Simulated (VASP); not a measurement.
Set up this calculation in VASP 6.6.1, as the native input.

```
Task                   : single point
Functional             : PBE
Dispersion             : D3(BJ)
Potentials or basis    : VASP PAW PBE potentials, release 64 (Pt, Se)
Cutoff                 : 400 eV
k mesh                 : 15 × 15 × 1
Occupations            : gaussian, width 0.1 eV
Spin                   : no spin polarisation
Dipole correction      : yes
Further INCAR settings : ALGO = Normal; EDIFF = 1e-06; NBANDS = 18; NELMDL = -8
```

The structure of PtSe2 lies in POSCAR:

```
PtSe2
1.0
    3.5180000000      0.0000000000      0.0000000000
   -1.7590000000      3.0466773705      0.0000000000
    0.0000000000      0.0000000000     32.0000000000
Pt Se
1 2
Direct
    0.0000000000      0.0000000000      0.5000000000
    0.3333333333      0.6666666667      0.5462812500
    0.3333333333      0.6666666667      0.4537187500
```

These files were run (other wordings do the same):

INCAR

```
  PREC = Accurate
  ENCUT = 400
  EDIFF = 1E-6
  ISMEAR = 0
  SIGMA = 0.1
  LREAL = F
  LASPH = T
  NELM = 120
  ALGO = Normal
  ISIF = 2
  LWAVE = F
  LCHARG = F
  LDIPOL = T
  IDIPOL = 3
  DIPOL = 0.5 0.5 0.500
  GGA = PE
  IVDW = 12
  NBANDS = 18
  GGA_COMPAT = F
  NELMDL = -8
```

KPOINTS

```
Automatic mesh
0
Gamma
  15 15 1
```

Potentials or basis: VASP PAW PBE potentials, release 64 (Pt, Se).

Launch:

```bash
$ cat potpaw_PBE.64/Pt/POTCAR potpaw_PBE.64/Se/POTCAR > POTCAR
$ mpirun -np 1 vasp_std > vasp.out
```

It gave:

| Quantity | Value |
| --- | --- |
| Largest force | 0.674 eV/Å |
| Band gap on the k mesh | zero (bands 11 and 12 overlap by 1.03 eV) |
| Dispersion energy per atom | -0.322 eV |

Caveat: spin-orbit coupling is left out, which moves the levels of the heavy elements.

Wall time 3.7 min on 1 thread of Intel Xeon 8481C (shared host), peak memory 0.4 GiB.
